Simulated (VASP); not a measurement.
## PbCCl3F3 (a cell with a defect): single point with PBE

PbCCl3F3 (a cell with a defect):

```
C Cl F Pb
1.0
     6.11812    5.23000    0.19805
     6.09347   -5.19941    0.08759
     0.15732   -0.07245   -6.46774
C Cl F Pb
2 6 6 2
Cartesian
  4.3656 -0.0055 -1.4675
  7.9978 -0.0367 -4.7048
  7.6666 -3.3747 -1.1015
  4.7100 -3.4586 -5.1480
  4.7287 3.3699 -5.0920
  2.2020 -0.0456 -4.0879
  10.1685 0.0038 -2.0826
  7.3579 -1.2013 -4.2620
  7.6678 3.3875 -1.0312
  4.5376 0.0143 -0.0624
  7.8705 -0.0417 -6.1121
  5.0101 1.1780 -1.9149
  7.3630 1.1544 -4.2334
  4.9550 -1.1905 -1.9357
  2.3996 -0.0299 -2.0189
  9.9460 -0.0064 -4.1943
```

```yaml
Program: VASP 6.6.1
Task: single point
Functional: PBE
Potentials_or_basis: VASP PAW PBE potentials, release 64 (C, Cl, F, Pb_d)
Cutoff: 520 eV
k_mesh: 3 × 3 × 3, shifted
Occupations: fermi-dirac, width 0.1 eV
Spin: collinear spin, zero start
Starting_moments: "[0.0, 0.0, 0.0, 0.0, 0.0, 0.0, 0.0, 0.0, 0.0, 0.0, 0.0, 0.0, 0.0, 0.0, 0.0, 0.0] μB"
Dipole_correction: no
Charge: -1
Further_INCAR_settings: LREAL = Auto; ALGO = Normal; EDIFF = 1e-07; NBANDS = 78; NELECT = 121.0
```

| Quantity | Value |
| --- | --- |
| Largest force | 18.456 eV/Å |
| Net moment | 0.00 μB per cell |
| Valence electrons inside the program's atomic spheres | C 2.29, 2.62; Cl 5.21, 5.22, 5.19, 5.24, 5.44; F 6.04, 6.09, 6.11, 6.08; Pb 12.50, 12.68 |

Forces on the atoms (eV/Å):
```
C     4.341   0.578   2.084
C     2.434  12.382  -6.058
Cl   -2.293   5.408   2.227
Cl    3.256   6.208  -2.677
Cl    2.292  -4.575  -2.034
Cl   -0.801   0.022  -9.859
Cl    0.799  -0.022   7.275
Cl   -8.780 -14.879   6.494
F    -0.177  -0.613   0.219
F     0.182  -0.231  -1.232
F     0.379   1.299  -1.324
F     0.276  -1.450   0.109
F     0.057   0.398  -0.291
F     0.593   1.156   0.296
Pb   -2.130  -4.887   6.160
Pb   -0.428  -0.794  -1.388
```

Levels at points of the mesh, in eV from the Fermi level:
Spin up:
```
           k point  band 59  band 60  band 61  band 62  band 63  band 64
(0.00, 0.00, 0.50)    -4.23    -4.15     0.21     0.48     1.86     2.12
```
Spin down:
| k point | band 58 | band 59 | band 60 | band 61 | band 62 | band 63 | band 64 | band 65 |
| --- | --- | --- | --- | --- | --- | --- | --- | --- |
| (0.00, 0.00, 0.50) | -4.44 | -4.23 | -4.15 | 0.21 | 0.48 | 1.86 | 2.12 | 2.62 |

It took 12 min on 1 thread of Intel(R) Xeon(R) 6975P-C (Granite Rapids) (shared host), peak memory 0.89 GiB.

Caveat: the cell carries a net charge on a neutralising background, which shifts energy and pressure; the cell is charged against a uniform background, so pressure and absolute levels hang on convention; spin-orbit coupling is left out, which moves the levels of the heavy elements.
